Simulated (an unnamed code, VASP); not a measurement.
# Mg: VASP beside the unnamed code

```
Mg
1.0
     5.42428    0.00000    0.00000
    -2.71214    4.69757    0.00000
     0.00000    0.00000    4.72674
Mg
4
Cartesian
  3.5082 0.0000 0.0000
  0.9580 1.6594 0.0000
  -1.7541 3.0382 0.0000
  0.0000 0.0000 2.3634
```

Alike in both runs: functional PBE; k mesh 6 × 6 × 4; occupations gaussian, width 0.1 eV; no spin polarisation.

The unnamed code relaxed the structure, and its values are those at the end. VASP's run is a single point on that final structure, the one shown.

```csv
,VASP,unnamed code
version,VASP 6.6.1,unnamed code
potentials or method,"VASP PAW PBE potentials, release 64 (Mg), cutoff 520 eV","scalar-relativistic, plane waves, PAW"
valence electrons in the cell,8,40
```

The unnamed code gave:

| Quantity | Value |
| --- | --- |
| gap on the k mesh at the Fermi level (eV) | none |
| pressure (GPa) | 0.0 |
| rms of the force components (eV/Å) | 0.015 |

Which values does VASP return?

gap on the k mesh at the Fermi level (eV): none; pressure (GPa): -0.1; rms of the force components (eV/Å): 0.016.

A gap of «none» marks a metal or a gap that the smearing closes. With one functional, cell and mesh, what is left measures potentials, basis and numerics. VASP's potentials hold 8 valence electrons a cell and the unnamed code's 40, so a difference there can come from the potentials and not from the codes.

Cost of the runs:

- unnamed code: 9.1 s of wall time on 2 threads of an Intel Xeon Platinum 8488C (Sapphire Rapids), started by `dft run input.yaml --threads 2 --pin off --max-ram 5120MiB --backend cpu --events-out ev --progress --plain --runs-dir out`.

Each time is that of a single run on a host shared with other jobs, which can slow it. The unnamed code's time covers its whole relaxation, of 5 steps. The unnamed code was a development build.
